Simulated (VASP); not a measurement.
A run of VASP 6.6.1 is set up as follows.

Contents of INCAR:

```
SYSTEM = Co
ALGO = Normal
EDIFF = 1E-6
ENCUT = 600
GGA = RE
GGA_COMPAT = .False.
ISIF = 2
ISMEAR = -1
LASPH = .True.
LCHARG = .False.
LREAL = .False.
LWAVE = .False.
NBANDS = 10
NELM = 120
PREC = Accurate
SIGMA = 0.1
```

File KPOINTS:

```
k-points
0
Gamma
  18 18 18
  0 0 0
```

The input POSCAR:

```
Co
1.0
   -1.4272800708      1.4272800708      1.4272800708
    1.4272800708     -1.4272800708      1.4272800708
    1.4272800708      1.4272800708     -1.4272800708
Co
1
Direct
    0.0000000000      0.0000000000      0.0000000000
```

Potentials or basis: VASP PAW PBE potentials, release 64 (Co).

The run is started by

```sh
$ cat potpaw_PBE.64/Co/POTCAR > POTCAR
$ mpirun -np 1 vasp_std > vasp.out
```

Problem. Estimate the pressure.

Solution. -14.4 GPa.

Problem. Estimate the band gap on the k mesh.

Solution. Zero (an odd number of electrons rules out a gap without spin polarisation).

Caveat: the cell stands under tension; the PAW data sets were made with another functional, which shifts forces and pressure a little; the run has no spin polarisation. Spin polarisation is off, so any magnetic state and its effect on volume and gap are missing.

Time and hardware: the revPBE single point behind this took 22 s of wall time on one MPI rank of Intel Xeon 8259CL. The host was shared with other jobs.
